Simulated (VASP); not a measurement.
Set up this calculation in VASP 6.6.1, as the native input.

| Item | Value |
| --- | --- |
| Task | single point |
| Functional | LDA |
| Potentials or basis | VASP PAW LDA potentials, release 64 (Ru_pv, Se) |
| Cutoff | 500 eV |
| k mesh | 6 × 6 × 3 |
| Occupations | gaussian, width 0.05 eV |
| Spin | collinear spin, antiferromagnetic start |
| Starting moments | [2.54, -2.54, 0.0, 0.0] μB |
| Hubbard terms | Ru d U = 6.0 eV, J = 0.9 eV |
| Dipole correction | no |
| LDAUTYPE | 1 |
| Hund's J | 0.9 |
| Further INCAR settings | ALGO = Normal; EDIFF = 1e-06; NBANDS = 32 |

The structure of RuSe lies in POSCAR:

```
RuSe
1.0
    3.5420773600      0.0000000000      0.0000000000
   -1.7710386800      3.0675289800      0.0000000000
    0.0000000000      0.0000000000      6.9137840400
Ru Se
2 2
Direct
    0.0000000000      0.0000000000      0.0000000000
    0.0000000000      0.0000000000      0.5000000000
    0.6666666667      0.3333333333      0.2500000000
    0.6666666667      0.3333333333      0.7500000000
```

One way to write it, as run:

INCAR

```
SYSTEM = RuSe
ALGO = Normal ; EDIFF = 1E-6
ENCUT = 500 ; GGA_COMPAT = .FALSE.
ISIF = 2 ; ISMEAR = 0
ISPIN = 2 ; LASPH = .TRUE.
LCHARG = .TRUE. ; LDAU = .TRUE.
LDAUJ = 0.9 0 ; LDAUL = 2 -1
LDAUPRINT = 1 ; LDAUTYPE = 1
LDAUU = 6 0 ; LELF = .TRUE.
LMAXMIX = 4 ; LORBIT = 11
LREAL = .FALSE. ; LVHAR = .TRUE.
LWAVE = .FALSE. ; MAGMOM = 2.54 -2.54 0 0
NBANDS = 32 ; NELM = 200
PREC = Accurate ; SIGMA = 0.05
```

KPOINTS

```
k-points
0
G
  6 6 3
  0 0 0
```

Potentials or basis: VASP PAW LDA potentials, release 64 (Ru_pv, Se).

The run is started by

```bash
$ cat potpaw_LDA.64/Ru_pv/POTCAR potpaw_LDA.64/Se/POTCAR > POTCAR
$ mpirun -np 1 vasp_std > vasp.out
```

Results of the run:

```json
{
 "Pressure": "-5.5 GPa",
 "Band gap on the k mesh": "0.15 eV",
 "Net moment": "0.00 μB per cell",
 "Site moments": "Ru +2.75, -2.75; Se +0.00 μB",
 "Valence electrons inside the program's atomic spheres": "Ru 12.35; Se 3.85"
}
```

Caveat: the cell stands under tension; the antiferromagnetic order is the one typed at the start, and another may lie lower.

Run time: 85 s on 1 thread of Intel Xeon 8481C, on a shared host, peak memory 0.2 GiB.
